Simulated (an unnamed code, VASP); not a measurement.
**Cl in VASP and in the unnamed code**

Contents of INCAR:

```
PREC = Accurate ; ENCUT = 600
EDIFF = 1E-6 ; ISMEAR = -1
SIGMA = 0.05 ; LREAL = False
LASPH = True ; NELM = 100
ALGO = Normal ; ISIF = 3
LWAVE = False ; LCHARG = False
GGA = RE ; IBRION = 2
NSW = 80 ; EDIFFG = -0.01
```

KPOINTS

```
regular mesh
0
Gamma
  5 5 2
```

POSCAR

```
Cl
1.0
    3.0726500000     -2.1977000000      0.0000000000
    3.0726500000      2.1977000000      0.0000000000
    0.0000000000      0.0000000000      8.1537000000
Cl
4
Direct
    0.8763000000      0.1237000000      0.1025000000
    0.6237000000      0.3763000000      0.6025000000
    0.1237000000      0.8763000000      0.8975000000
    0.3763000000      0.6237000000      0.3975000000
```

Input for the unnamed code:

```yaml
crystal:
  lattice:
    - [3.07265, -2.1977, 0.0]
    - [3.07265, 2.1977, 0.0]
    - [0.0, 0.0, 8.1537]
  atoms:
    - { symbol: Cl, position: [0.8763, 0.1237, 0.1025] }
    - { symbol: Cl, position: [0.6237, 0.3763, 0.6025] }
    - { symbol: Cl, position: [0.1237, 0.8763, 0.8975] }
    - { symbol: Cl, position: [0.3763, 0.6237, 0.3975] }
hamiltonian:
  xc: revpbe
  pseudopotentials:
    kind: paw
    paw:
      Cl: "pseudopotentials/Cl.paw"
basis:
  ecutwfc: 420
  fft_grid_basis: typed
kpoints:
  mp_grid: { grid: [5, 5, 2], shift: [0, 0, 0] }
magnetization:
  spin_polarized: false
scf:
  occupations: { method: fermi_dirac, width: 0.05 }
relax:
  max_steps: 60
  f_tol: 0.01
  cell: {}
```

Alike in both runs: task relaxation of cell and atoms; functional revPBE; k mesh 5 × 5 × 2; occupations fermi-dirac, width 0.05 eV; no spin polarisation.

```csv
,VASP,unnamed code
version,VASP 6.6.1,unnamed code
potentials or method,"VASP PAW PBE potentials, release 64 (Cl), cutoff 600 eV","plane waves (420 eV) with PAW, scalar-relativistic"
valence electrons in the cell,28,28
```

```tsv
	VASP	unnamed code	unnamed code less VASP
relaxed volume (Å³/atom)	53.63	60.96	+7.325
relaxed cell length with the largest relative difference (Å)	9.207	9.623	+0.4163
```

VASP's potentials were made for PBE, not for revPBE. One of these differences is far larger than is usual between the two programs; its cause wasn't traced.

Noted on VASP's run: the volume moved by over 15 %.
